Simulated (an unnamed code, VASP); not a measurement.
# Two plane-wave programs on BeS

```
CELL_PARAMETERS angstrom
3.30024 0.00000 0.00000
-1.65012 2.85809 0.00000
0.00000 0.00000 5.25522
ATOMIC_POSITIONS crystal
Be 0.00000 0.00000 0.00000
Be 0.00000 0.00000 0.50000
S 0.33333 0.66667 0.25000
S 0.66667 0.33333 0.75000
```

Alike in both runs: task single point; functional PBE0; k mesh 6 × 6 × 4; no spin polarisation.

|  | VASP | unnamed code |
| --- | --- | --- |
| version | VASP 6.6.1 | unnamed code |
| potentials or method | VASP PAW PBE potentials, release 64 (Be, S) | plane waves, PAW |
| plane-wave cutoff (eV) | 520 | 420 |
| occupations | gaussian, width 0.01 eV | fixed |
| valence electrons in the cell | 16 | 16 |

The unnamed code gave:

* gap on the k mesh at the Fermi level (eV): 2.98
* pressure (GPa): -1.7
* traceless stress, the component that is largest in VASP (GPa): -0.09

Estimate VASP's values.

gap on the k mesh at the Fermi level (eV): 2.99; pressure (GPa): -2.0; traceless stress, the component that is largest in VASP (GPa): -0.12.

The unnamed code's warnings: stress exchange threshold loose, stress scf threshold loose.

How long it took:

- unnamed code: 35 s of wall time on 2 threads of an Arm Neoverse V1, started by `dft run input.yaml --threads 2 --pin off --max-ram 2211MiB --backend cpu --events-out ev --progress --plain --runs-dir out`.

Each time is that of a single run on a host shared with other jobs, which can slow it. A time includes anything else that the run computed. The unnamed code was a development build.
